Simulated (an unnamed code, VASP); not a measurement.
# Two plane-wave programs on Co

```
Co
1.0
     3.85108    0.00000    0.00000
    -1.92554    3.33514    0.00000
     0.00000    0.00000    2.37626
Co
3
Direct
  0.00000 0.00000 0.00000
  0.33333 0.66667 0.50000
  0.66667 0.33333 0.50000
```

Alike in both runs: task single point; functional BLYP; k mesh 12 × 12 × 17; occupations fermi-dirac, width 0.05 eV; collinear spin.

|  | VASP | unnamed code |
| --- | --- | --- |
| version | VASP 6.6.1 | unnamed code |
| potentials or method | VASP PAW PBE potentials, release 64 (Co) | plane waves (420 eV) with PAW, scalar-relativistic |
| plane-wave cutoff (eV) | 520 | 420 |
| valence electrons in the cell | 27 | 51 |

|  | VASP | unnamed code | unnamed code less VASP |
| --- | --- | --- | --- |
| net moment per atom (μB) | 1.56 | 1.57 | +0.011 |
| size of the moment on the site where the two differ most (μB) | 1.52 | 1.58 | +0.066 |

VASP's potentials were made for PBE, not for BLYP. Site moments also hang on the region over which each program counts them. With one functional, cell and mesh, what is left measures potentials, basis and numerics. VASP's potentials hold 27 valence electrons a cell and the unnamed code's 51, so a difference there can come from the potentials and not from the codes.
